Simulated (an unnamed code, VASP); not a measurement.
**Be2Au: VASP beside the unnamed code**

Contents of INCAR:

```
SYSTEM = Be2Au
PREC     = Accurate       ! precision mode
ENCUT    = 600            ! plane-wave cutoff, eV
EDIFF    = 1E-6           ! SCF threshold, eV
ISMEAR   = -1             ! smearing method
SIGMA    = 0.1            ! smearing width, eV
LREAL    = .FALSE.        ! projectors in reciprocal space
LASPH    = .TRUE.         ! aspherical terms in the spheres
NELM     = 120            ! most SCF steps
ALGO     = Normal         ! electronic algorithm
ISIF     = 2              ! what is computed and relaxed
LWAVE    = .FALSE.        ! write WAVECAR
LCHARG   = .FALSE.        ! write CHGCAR
GGA      = PE             ! functional
NBANDS   = 14             ! bands
GGA_COMPAT= .FALSE.
```

The input KPOINTS:

```
regular mesh
0
G
  12 12 18
  0 0 0
```

POSCAR

```
Be2Au
1.0
    3.8711955318      0.0000000000      0.0000000000
   -1.9355977659      3.3525536735      0.0000000000
    0.0000000000      0.0000000000      2.6761854840
Be Au
2 1
Direct
    0.3333333333      0.6666666667      0.5000000000
    0.6666666667      0.3333333333      0.5000000000
    0.0000000000      0.0000000000      0.0000000000
```

Input for the unnamed code:

```yaml
crystal:
  lattice:
    - [3.8711955318, 0.0, 0.0]
    - [-1.9355977659, 3.3525536735, 0.0]
    - [0.0, 0.0, 2.676185484]
  atoms:
    - { symbol: Be, position: [0.3333333333, 0.6666666667, 0.5] }
    - { symbol: Be, position: [0.6666666667, 0.3333333333, 0.5] }
    - { symbol: Au, position: [0.0, 0.0, 0.0] }
basis:
  ecutwfc: 420
kpoints:
  mp_grid: { grid: [12, 12, 18] }
hamiltonian:
  xc: pbe
scf:
  occupations: { method: fermi_dirac, width: 0.001 }
  initial_density: { chi_scale: 0.0 }
output:
  forces: true
  eigenvalues: true
  stress: true
```

Alike in both runs: task single point; functional PBE; k mesh 12 × 12 × 18; no spin polarisation.

```csv
,VASP,unnamed code
version,VASP 6.6.1,unnamed code
potentials or method,"VASP PAW PBE potentials, release 64 (Be, Au), cutoff 600 eV","scalar-relativistic, plane waves, PAW"
occupations,"fermi-dirac, width 0.1 eV","fermi-dirac, width 0.001 eV"
valence electrons in the cell,15,23
```

The unnamed code gave:

- gap on the k mesh at the Fermi level (eV): none
- pressure (GPa): -0.1
- traceless stress, the component that is largest in VASP (GPa): -0.04

Q: What did VASP give for the same quantities?

A: gap on the k mesh at the Fermi level (eV): none; pressure (GPa): -0.1; traceless stress, the component that is largest in VASP (GPa): -0.24.

A gap of «none» marks a metal or a gap that the smearing closes. VASP's potentials hold 15 valence electrons a cell and the unnamed code's 23, so a difference there can come from the potentials and not from the codes.

Neither program's run includes spin-orbit coupling.

Time and hardware:

- unnamed code: 5.1 s of wall time on 1 thread of an Intel Xeon Platinum 8488C (Sapphire Rapids), started by `dft run input.yaml --threads 1 --pin off --max-ram 2560MiB --backend cpu --events-out ev --progress --plain --runs-dir out`.

Each run was timed once on a shared host, so it is rough. A time includes anything else that the run computed. The unnamed code was a development build.
